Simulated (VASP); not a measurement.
Input of a VASP 6.6.1 run:

INCAR

```
SYSTEM = CeCr2B2C
PREC = Accurate ; ENCUT = 520
EDIFF = 1E-6 ; ISMEAR = -1
SIGMA = 0.1 ; LREAL = .FALSE.
LASPH = .TRUE. ; NELM = 80
ALGO = Normal ; ISIF = 2
LWAVE = .FALSE. ; LCHARG = .FALSE.
GGA = RE ; NBANDS = 32
```

The input KPOINTS:

```
Automatic mesh
0
G
  5 5 4
  0 0 0
```

File POSCAR:

```
CeCr2B2C
1.0
    3.7628760000      0.0000000000      0.0000000000
    0.0000000000      3.7628760000      0.0000000000
    0.0000000000      0.0000000000      4.9562350000
Ce B Cr C
1 2 2 1
Direct
    0.0000000000      0.0000000000      0.0000000000
    0.5000000000      0.5000000000      0.2240000000
    0.5000000000      0.5000000000      0.7760000000
    0.0000000000      0.5000000000      0.5000000000
    0.5000000000      0.0000000000      0.5000000000
    0.0000000000      0.0000000000      0.5000000000
```

Potentials or basis: VASP PAW PBE potentials, release 64 (Ce, B, Cr_pv, C).

Command:

```bash
$ cat potpaw_PBE.64/Ce/POTCAR potpaw_PBE.64/B/POTCAR potpaw_PBE.64/Cr_pv/POTCAR potpaw_PBE.64/C/POTCAR > POTCAR
$ mpirun -np 1 vasp_std > vasp.out
```

Q: Predict the band gap on the k mesh.

A: Zero (bands 23 and 24 overlap by 0.37 eV).

Q: Estimate the pressure.

A: 3.3 GPa.

Q: Predict the largest force.

A: 0.331 eV/Å.

Forces in eV/Å, atoms in the order of the input:
```
Ce   0.000  0.000  0.000
B    0.000  0.000 -0.331
B    0.000  0.000  0.331
Cr   0.000  0.000  0.000
Cr   0.000  0.000  0.000
C    0.000  0.000  0.000
```

Caveat: the cell stands under pressure; the PAW data sets were made with another functional, which shifts forces and pressure a little; spin-orbit coupling is left out, which moves the levels of the heavy elements; the run has no spin polarisation; semilocal functionals describe open f shells poorly, which spoils levels, moments and volumes. Spin polarisation is off, so any magnetic state and its effect on volume and gap are missing.

Timing: the revPBE single point behind this (6 atoms in its input) took 76 s of wall time on one MPI rank of AMD EPYC 7R43 (Zen 3). The host was shared with other jobs.
